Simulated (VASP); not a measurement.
# CsH6 (P1) in VASP: further runs

The runs below take CsH6 through single point, relaxation of cell and atoms, with PBE.

Program: VASP 6.6.1. These are calculated values, not measurements. Logs are shortened: lines on timing, memory, paths and dates and some standing lists are left out, and cuts for length are marked.

### Step 1. The cell of the first run

The typed cell holds 7 atoms: a = 5.581 Å, b = 5.592 Å, c = 6.635 Å, α = 91.95°, β = 90.10°, γ = 119.82°.

### Step 2. Single point, PBE

INCAR reads:

```
SYSTEM = CsH6
PREC     = Accurate       ! precision mode
ENCUT    = 520            ! plane-wave cutoff, eV
EDIFF    = 1E-6           ! SCF threshold, eV
ISMEAR   = 0              ! smearing method
SIGMA    = 0.1            ! smearing width, eV
LREAL    = .False.        ! projectors in reciprocal space
LASPH    = .True.         ! aspherical terms in the spheres
NELM     = 100            ! most SCF steps
ALGO     = Fast           ! electronic algorithm
ISIF     = 2              ! what is computed and relaxed
LWAVE    = .False.        ! write WAVECAR
LCHARG   = .True.         ! write CHGCAR
GGA      = PE             ! functional
LELF     = .True.         ! ELF
LVHAR    = .True.       
NBANDS   = 16             ! bands
```

KPOINTS reads:

```
regular mesh
0
Gamma
  6 6 4
  0 0 0
```

POSCAR reads:

```
CsH6
1.0
    5.5811638876      0.0056760371     -0.0049432797
   -2.7857703418      4.8483556287     -0.0944063109
   -0.0053177184     -0.1345157451      6.6334670680
Cs H
1 6
Direct
   -0.0107338319      0.0022038008      0.4946340765
    0.4952610272      0.4949104714      0.0581331681
    0.0063334742      0.5045235628      0.0583288892
    0.5074432174      1.0059551091      0.0581083173
   -0.0004770502      0.5041565928      0.9437621036
    0.5012698227      0.9931031169      0.9434626698
    0.5009033405      0.4951473462      0.9435707754
```

Potentials or basis: VASP PAW PBE potentials, release 64 (Cs_sv, H).

Command:

```bash
> cat potpaw_PBE.64/Cs_sv/POTCAR potpaw_PBE.64/H/POTCAR > POTCAR
> mpirun -np 1 vasp_std > vasp.out
```

OUTCAR:

```text
SYSTEM = CsH6
   PREC = Accurate
   ENCUT = 520
   EDIFF = 1E-6
   ISMEAR = 0
   LREAL = .False.
   LASPH = .True.
   NELM = 100
   ISIF = 2
   GGA = PE

 ion  position               nearest neighbor table
   1  0.989  0.002  0.495-
   2  0.495  0.495  0.058-   7 0.76
   3  0.006  0.505  0.058-   5 0.76
   4  0.507  0.006  0.058-   6 0.76
   5  1.000  0.504  0.944-   3 0.76
   6  0.501  0.993  0.943-   4 0.76
   7  0.501  0.495  0.944-   2 0.76

  LATTYP: Found a triclinic cell.
 ALAT       =     5.6022958535
 B/A-ratio  =     0.9962288870
 C/A-ratio  =     1.1843060615
 COS(alpha) =     0.0017076275
 COS(beta)  =     0.0356962721
 COS(gamma) =     0.4998692700

  Lattice vectors:

 A1 = (   2.7953935458,   4.8540316658,  -0.0993495906)
 A2 = (   5.5811638876,   0.0056760371,  -0.0049432797)
 A3 = (   0.0053177184,   0.1345157451,  -6.6334670680)

Analysis of symmetry for initial positions (statically):
=====================================================================
 Subroutine PRICEL returns:
 Original cell was already a primitive cell.

 Routine SETGRP: Setting up the symmetry group for a
 triclinic supercell.

 Subroutine GETGRP returns: Found  1 space group operations
 (whereof  1 operations were pure point group operations)
 out of a pool of  2 trial point group operations.

The static configuration has the point symmetry C_1 .

Analysis of symmetry for dynamics (positions and initial velocities):
=====================================================================
 Subroutine PRICEL returns:
 Original cell was already a primitive cell.

 Routine SETGRP: Setting up the symmetry group for a
 triclinic supercell.

 Subroutine GETGRP returns: Found  1 space group operations
 (whereof  1 operations were pure point group operations)
 out of a pool of  2 trial point group operations.

The dynamic configuration has the point symmetry C_1 .

 Subroutine INISYM returns: Found  1 space group operations
 (whereof  1 operations are pure point group operations),
 and found     1 'primitive' translations

----------------------------------------------------------------------------------------

                                     Primitive cell

  volume of cell :     179.5301

  direct lattice vectors                    reciprocal lattice vectors
     5.581163888  0.005676037 -0.004943280     0.179071389  0.102934358  0.002230891
    -2.785770342  4.848355629 -0.094406311    -0.000206020  0.206218545  0.004181606
    -0.005317718 -0.134515745  6.633467068     0.000130512  0.003011572  0.150811904

  length of vectors
     5.581168963  5.592493295  6.634832937     0.206559970  0.206261040  0.150842026

  position of ions in fractional coordinates (direct lattice)
     0.989266168  0.002203801  0.494634076
     0.495261027  0.494910471  0.058133168
     0.006333474  0.504523563  0.058328889
     0.507443217  0.005955109  0.058108317
     0.999522950  0.504156593  0.943762104
     0.501269823  0.993103117  0.943462670
     0.500903341  0.495147346  0.943570775

  ion indices of the primitive-cell ions
   primitive index   ion index
                 1           1
                 2           2
                 3           3
                 4           4
                 5           5
                 6           6
                 7           7

----------------------------------------------------------------------------------------

 KPOINTS: regular mesh

Automatic generation of k-mesh.
 Grid dimensions read from file:
 generate k-points for:    6    6    4

 Generating k-lattice:

  Cartesian coordinates                     Fractional coordinates (reciprocal lattice)
     0.029845231  0.017155726  0.000371815     0.166666667  0.000000000  0.000000000
    -0.000034337  0.034369758  0.000696934    -0.000000000  0.166666667  0.000000000
     0.000032628  0.000752893  0.037702976    -0.000000000  0.000000000  0.250000000

  Length of vectors
     0.034426662  0.034376840  0.037710507

  Shift w.r.t. Gamma in fractional coordinates (k-lattice)
     0.000000000  0.000000000  0.000000000

 Subroutine IBZKPT returns following result:
 ===========================================

 Found     76 irreducible k-points:

 Following reciprocal coordinates:
            Coordinates               Weight
  0.000000  0.000000  0.000000      1.000000
  0.166667  0.000000 -0.000000      2.000000
  0.333333 -0.000000 -0.000000      2.000000
  0.500000 -0.000000 -0.000000      1.000000
  0.000000  0.166667  0.000000      2.000000
  0.166667  0.166667 -0.000000      2.000000
[... 16 lines left out ...]
  0.333333 -0.000000  0.250000      2.000000
  0.500000 -0.000000  0.250000      2.000000
 [... further k-points ...]
   k-points           NKPTS =     76   k-points in BZ     NKDIM =     76   number of bands    NBANDS=     16
   number of dos      NEDOS =    301   number of ions     NIONS =      7
   total plane-waves  NPLWV =  88200
   dimension x,y,z NGX =    42 NGY =   42 NGZ =   50
   dimension x,y,z NGXF=    84 NGYF=   84 NGZF=  100
   ions per type =               1   6
   NGX,Y,Z   is equivalent  to a cutoff of  12.51, 12.49, 12.53 a.u.
   NGXF,Y,Z  is equivalent  to a cutoff of  25.02, 24.97, 25.06 a.u.
 SYSTEM =  CsH6
   PREC   = accura    normal or accurate (medium, high low for compatibility)
   ISTART =      0    job   : 0-new  1-cont  2-samecut
   ICHARG =      2    charge: 1-file 2-atom 10-const
   ISPIN  =      1    spin polarized calculation?
   LNONCOLLINEAR =      F non collinear calculations
   LSORBIT =      F    spin-orbit coupling
   LASPH  =      T    aspherical Exc in radial PAW
   ENCUT  =  520.0 eV  38.22 Ry    6.18 a.u.  10.38 10.40 12.34*2*pi/ulx,y,z
   NELM   =    100;   NELMIN=  2; NELMDL= -5     # of ELM steps
   EDIFF  = 0.1E-05   stopping-criterion for ELM
   LREAL  =      F    real-space projection
   EDIFFG = 0.1E-04   stopping-criterion for IOM
   NSW    =      0    number of steps for IOM
   IBRION =     -1    ionic relax: 0-MD 1-quasi-New 2-CG
   NFREE  =      0    steps in history (QN), initial steepest desc. (CG)
   ISIF   =      2    stress and relaxation
   ISYM   =      2    0-nonsym 1-usesym 2-fastsym
   POTIM  = 0.5000    time-step for ionic-motion
   TEBEG  =    0.0;   TEEND  =   0.0 temperature during run
   PSTRESS=    0.0 pullay stress
   NELECT =      15.0000    total number of electrons
   NUPDOWN=      -1.0000    fix difference up-down
   EMIN   =  10.00;   EMAX   =-10.00  energy-range for DOS
   EFERMI =   0.00;   METHOD = LEGACY
   ISMEAR =     0;   SIGMA  =   0.10  broadening in eV -4-tet -1-fermi 0-gaus
   EFERMI_NEDOS =   21; number of points for ismear=-14 and -15
   IALGO  =     68    algorithm
   IMIX   =      4    mixing-type and parameters
     AMIX     =   0.40;   BMIX     =  1.00
     AMIX_MAG =   1.60;   BMIX_MAG =  1.00
  volume/ion in A,a.u.               =      25.65       173.08
  Fermi-wavevector in a.u.,A,eV,Ry     =   0.715692  1.352462  6.969108  0.512215
  Thomas-Fermi vector in A             =   1.803919
   LORBIT       =      0    0 simple, 1 ext, 2 COOP (PROOUT), +10 PAW based schemes
   GGA     = PE    functional components
   LHFCALC =     F    Hartree Fock is set to
   AEXX    =    0.0000 exact exchange contribution
   IVDW    =     0    specifies the selected vdW correction
   LEPSILON=     F    determine dielectric tensor
   LRPA    =     F    only Hartree local field effects (RPA)
 non-spin polarized calculation
 RMM-DIIS sequential band-by-band and
 Gauss-broadening in eV      SIGMA  =   0.10
  energy-cutoff  :      520.00
  volume of cell :      179.53
 maximum number of plane-waves:      4852
 NGX is ok and might be reduce to    42

 number of electron      15.0000001 magnetization

 Free energy of the ion-electron system (eV)
  ---------------------------------------------------
  ext. energy  EPLUGINS =         0.00000000
  ---------------------------------------------------
  free energy    TOTEN  =       -21.04503692 eV

  energy without entropy =      -21.03862308  energy(sigma->0) =      -21.04183000

 E-fermi :   0.2642     XC(G=0):  -5.4091

 val. band max:        0.2527786544   @ k =   0.5000   0.3333   0.5000
 cond. band min:       0.3570216719   @ k =   0.1667   0.1667  -0.0000
 fundamental gap:      0.1042430175
 Fermi energy:         0.2642041802

 k-point     1 :       0.0000    0.0000    0.0000
  band No.  band energies     occupation
      1     -23.9676      2.00000
      2     -10.8101      2.00000
      3     -10.7045      2.00000
      4     -10.7042      2.00000
      5      -8.9013      2.00000
      6      -7.3455      2.00000
[... 8 lines left out ...]
     15       4.5291      0.00000
     16       4.7155      0.00000

 k-point     2 :       0.1667    0.0000   -0.0000
  band No.  band energies     occupation
      1     -23.9668      2.00000
      2     -10.8073      2.00000
      3     -10.7269      2.00000
      4     -10.7096      2.00000
      5      -8.8177      2.00000
      6      -7.4504      2.00000
[... 8 lines left out ...]
     15       4.1514      0.00000
     16       4.6329      0.00000

 k-point     3 :       0.3333   -0.0000   -0.0000
  band No.  band energies     occupation
      1     -23.9654      2.00000
      2     -10.8016      2.00000
      3     -10.7707      2.00000
      4     -10.7200      2.00000
      5      -8.5960      2.00000
      6      -7.7299      2.00000
[... 8 lines left out ...]
     15       4.8596      0.00000
     16       5.0438      0.00000
[... 362 lines left out ...]
 k-point    23 :       0.3333   -0.0000    0.2500
  band No.  band energies     occupation
      1     -23.9654      2.00000
      2     -10.8101      2.00000
      3     -10.7676      2.00000
      4     -10.7193      2.00000
      5      -8.5896      2.00000
      6      -7.7277      2.00000
[... 8 lines left out ...]
     15       4.2086      0.00000
     16       4.9262      0.00000

 k-point    24 :       0.5000   -0.0000    0.2500
  band No.  band energies     occupation
      1     -23.9647      2.00000
      2     -10.8047      2.00000
      3     -10.7881      2.00000
      4     -10.7242      2.00000
      5      -8.4129      2.00000
      6      -7.9410      2.00000
[... 8 lines left out ...]
     15       4.2195      0.00000
     16       4.5645      0.00000

 [... further k-points ...]

------------------------ aborting loop because EDIFF is reached ----------------------------------------

  FORCE on cell =-STRESS in cart. coord.  units (eV):
  Direction    XX          YY          ZZ          XY          YZ          ZX
  --------------------------------------------------------------------------------------
  -------------------------------------------------------------------------------------
  Total       -0.0773650     -0.0891788     -0.1304133     -0.0033504      0.0066439      0.0003400
  in kB       -0.6904274     -0.7958568     -1.1638451     -0.0299002      0.0592917      0.0030343
  external PRESSURE =      -0.8833764 kB  Pullay stress =       0.0000000 kB

 VOLUME and BASIS-vectors are now :
 -----------------------------------------------------------------------------
  energy-cutoff  :      520.00
  volume of cell :      179.53
      direct lattice vectors                 reciprocal lattice vectors
     5.581163888  0.005676037 -0.004943280     0.179071389  0.102934358  0.002230891
    -2.785770342  4.848355629 -0.094406311    -0.000206020  0.206218545  0.004181606
    -0.005317718 -0.134515745  6.633467068     0.000130512  0.003011572  0.150811904

 POSITION                                       TOTAL-FORCE (eV/Angst)
 -----------------------------------------------------------------------------------
      5.51249     -0.05024      3.27604         0.003412     -0.000700      0.002121
      1.38512      2.39449      0.33645        -0.000012     -0.000390     -0.011392
     -1.37045      2.43830      0.33926        -0.002688      0.000067     -0.013107
      2.81523      0.02394      0.38239         0.000008     -0.001677     -0.007235
      4.16902      2.32305      6.20788        -0.000040      0.000265      0.012374
      0.02609      4.69085      6.16220         0.000589      0.001969      0.006625
      1.41124      2.27657      6.20992        -0.001268      0.000467      0.010614
 -----------------------------------------------------------------------------------
    total drift:                               -0.000208     -0.000204     -0.000233

  FREE ENERGIE OF THE ION-ELECTRON SYSTEM (eV)
  ---------------------------------------------------
  free  energy   TOTEN  =       -21.0450369194 eV

  energy  without entropy=      -21.0386230822  energy(sigma->0) =      -21.04183000
```

Wall time 8 min (1 thread of Oxide Virtual Turin-like, shared host); peak memory 0.36 GiB.

What came out:

```
Free energy            : -21.0450 eV
Pressure               : -0.1 GPa
Largest force          : 0.013 eV/Å
Band gap on the k mesh : zero (an odd number of electrons rules out a gap without spin polarisation)
```

Forces on the atoms (eV/Å):
```
Cs   0.003 -0.001  0.002
H    0.000  0.000 -0.011
H   -0.003  0.000 -0.013
H    0.000 -0.002 -0.007
H    0.000  0.000  0.012
H    0.001  0.002  0.007
H   -0.001  0.000  0.011
```

Levels at points of the mesh, in eV from the Fermi level:
| k point | band 6 | band 7 | band 8 | band 9 | band 10 | band 11 |
| --- | --- | --- | --- | --- | --- | --- |
| (0.00, 0.00, 0.00) | -7.61 | -7.59 | -0.58 | 0.51 | 2.18 | 2.35 |
| (0.50, 0.00, 0.00) | -8.22 | -7.62 | 0.57 | 0.62 | 1.32 | 1.50 |
| (0.00, 0.50, 0.00) | -8.22 | -7.62 | 0.55 | 0.64 | 1.33 | 1.47 |
| (0.50, 0.50, 0.00) | -8.21 | -7.63 | 0.58 | 0.62 | 1.32 | 1.51 |
| (0.00, 0.00, 0.50) | -7.61 | -7.59 | -1.42 | 1.98 | 2.01 | 2.18 |
| (0.50, 0.00, 0.50) | -8.20 | -7.63 | 0.10 | 0.39 | 2.12 | 2.42 |
| (0.00, 0.50, 0.50) | -8.20 | -7.62 | 0.10 | 0.39 | 2.11 | 2.42 |
| (0.50, 0.50, 0.50) | -8.19 | -7.64 | 0.10 | 0.40 | 2.12 | 2.42 |

Caveat: spin-orbit coupling is left out, which moves the levels of the heavy elements; an odd number of electrons without spin polarisation forces a metal; a magnetic or distorted state may lie lower.

### Step 3. Relaxation of cell and atoms, PBE

This run uses another cell than the first one, of 25.78 Å³/atom.

INCAR reads:

```
SYSTEM = CsH6
PREC = Accurate
ENCUT = 600
EDIFF = 1E-6
ISMEAR = 0
SIGMA = 0.1
LREAL = .False.
LASPH = .True.
NELM = 80
ALGO = Fast
ISIF = 3
LWAVE = .False.
LCHARG = .False.
GGA = PE
IBRION = 2
NSW = 100
EDIFFG = -0.015
```

KPOINTS reads:

```
Automatic mesh
0
Gamma
  6 6 4
  0 0 0
```

POSCAR reads:

```
CsH6
1.0
    5.6306557776      0.0283347530     -0.0026402256
   -2.7907892729      4.7993388964     -0.1058862021
   -0.0031367755     -0.1470727205      6.6607425814
Cs H
1 6
Direct
   -0.0065389444      0.0107092495      0.4967222925
    0.4934215867      0.5024530901      0.0607237022
    0.0035066801      0.5015302061      0.0614906508
    0.5012882951      0.9804017849      0.0535474962
   -0.0059463362      0.4976136913      0.9368187810
    0.5074144957      1.0004230523      0.9471726305
    0.5068542229      0.5068689257      0.9435244466
```

Potentials or basis: VASP PAW PBE potentials, release 64 (Cs_sv, H).

Command:

```bash
> cat potpaw_PBE.64/Cs_sv/POTCAR potpaw_PBE.64/H/POTCAR > POTCAR
> mpirun -np 1 vasp_std > vasp.out
```

Wall time 50 min (1 thread of Oxide Virtual Turin-like, shared host); peak memory 0.46 GiB.

The run converged. Its results:

- Free energy: -21.0503 eV
- Relaxed volume: 25.28 Å³/atom
- Relaxed cell: a = 5.557 Å, b = 5.583 Å, c = 6.598 Å, α = 91.03°, β = 90.01°, γ = 120.15°
- Space group after relaxing (to 0.1 Å): P1 (No. 1)
- Energy gained by relaxing: 15.0 meV/atom
- Ionic steps: 25
- Pressure after relaxing: 0.0 GPa
- Largest force after relaxing: 0.015 eV/Å
- Band gap on the k mesh: zero (an odd number of electrons rules out a gap without spin polarisation)

Forces in eV/Å, atoms in the order of the input:
```
Cs   0.003 -0.002  0.001
H   -0.001 -0.006  0.013
H   -0.003  0.004 -0.001
H    0.001  0.003 -0.005
H    0.007  0.001  0.002
H   -0.006 -0.002  0.004
H   -0.002  0.002 -0.014
```

The path:
| step | energy change (eV) | largest force (eV/Å) | pressure (GPa) | volume (Å³) |
| --- | --- | --- | --- | --- |
| 1 | 0.0000 | 1.7049 | -0.33 | 180.43 |
| 2 | 0.2307 | 4.3502 | 0.72 | 179.04 |
| 3 | -0.0992 | 0.2676 | -0.11 | 179.91 |
| 4 | -0.0992 | 0.2525 | -0.11 | 179.92 |
| 5 | -0.0949 | 0.5217 | 0.19 | 179.49 |
| 6 | -0.1013 | 0.0421 | 0.00 | 179.76 |
| 7 | -0.1015 | 0.0497 | -0.02 | 179.74 |
| 8 | -0.1015 | 0.0450 | -0.02 | 179.74 |
| 9 | -0.1016 | 0.0433 | -0.02 | 179.70 |
| 10 | -0.1019 | 0.0405 | -0.02 | 179.59 |
| 11 | -0.1024 | 0.0376 | -0.02 | 179.37 |
| 12 | -0.1034 | 0.0590 | -0.03 | 178.92 |
| 13 | -0.1045 | 0.1081 | -0.04 | 178.02 |
| 14 | -0.1047 | 0.0689 | -0.03 | 177.92 |
| 15 | -0.1050 | 0.0420 | 0.01 | 177.66 |
| 16 | -0.1050 | 0.0409 | 0.01 | 177.61 |
| 17 | -0.1051 | 0.0378 | 0.01 | 177.47 |
| 18 | -0.1051 | 0.0666 | 0.00 | 177.18 |
| 19 | -0.1051 | 0.0489 | 0.01 | 177.29 |
| 20 | -0.1052 | 0.0437 | 0.00 | 177.24 |
| 21 | -0.1053 | 0.0287 | -0.01 | 177.10 |
| 22 | -0.1052 | 0.0728 | -0.03 | 176.80 |
| 23 | -0.1053 | 0.0264 | -0.01 | 177.02 |
| 24 | -0.1053 | 0.0166 | -0.01 | 176.99 |
| 25 | -0.1053 | 0.0147 | 0.00 | 176.96 |

Final structure:
```
CELL_PARAMETERS angstrom
5.55705 -0.01476 -0.00089
-2.79121 4.83443 -0.04921
-0.00029 -0.06946 6.59763
ATOMIC_POSITIONS crystal
Cs 0.99585 0.00989 0.49715
H 0.49722 0.49925 0.05902
H 0.00398 0.50131 0.05702
H 0.50228 0.99716 0.05804
H 0.99384 0.49996 0.94202
H 0.50453 0.99767 0.94278
H 0.50231 0.49477 0.94397
```

Levels at points of the mesh, in eV from the Fermi level:
| k point | band 5 | band 6 | band 7 | band 8 | band 9 | band 10 | band 11 |
| --- | --- | --- | --- | --- | --- | --- | --- |
| (0.00, 0.00, 0.00) | -9.19 | -7.61 | -7.58 | -0.58 | 0.50 | 2.19 | 2.36 |
| (0.50, 0.00, 0.00) | -8.68 | -8.22 | -7.63 | 0.59 | 0.61 | 1.32 | 1.53 |
| (0.00, 0.50, 0.00) | -8.69 | -8.22 | -7.61 | 0.56 | 0.63 | 1.33 | 1.52 |
| (0.50, 0.50, 0.00) | -8.69 | -8.23 | -7.61 | 0.58 | 0.61 | 1.32 | 1.53 |
| (0.00, 0.00, 0.50) | -9.14 | -7.60 | -7.58 | -1.44 | 1.98 | 2.02 | 2.19 |
| (0.50, 0.00, 0.50) | -8.70 | -8.20 | -7.63 | 0.10 | 0.41 | 2.14 | 2.43 |
| (0.00, 0.50, 0.50) | -8.71 | -8.20 | -7.62 | 0.09 | 0.39 | 2.13 | 2.45 |
| (0.50, 0.50, 0.50) | -8.71 | -8.21 | -7.61 | 0.09 | 0.39 | 2.13 | 2.46 |

Caveat: spin-orbit coupling is left out, which moves the levels of the heavy elements; an odd number of electrons without spin polarisation forces a metal; a magnetic or distorted state may lie lower.

The gap in the log of VASP goes by the Fermi energy; the results here count the filled bands.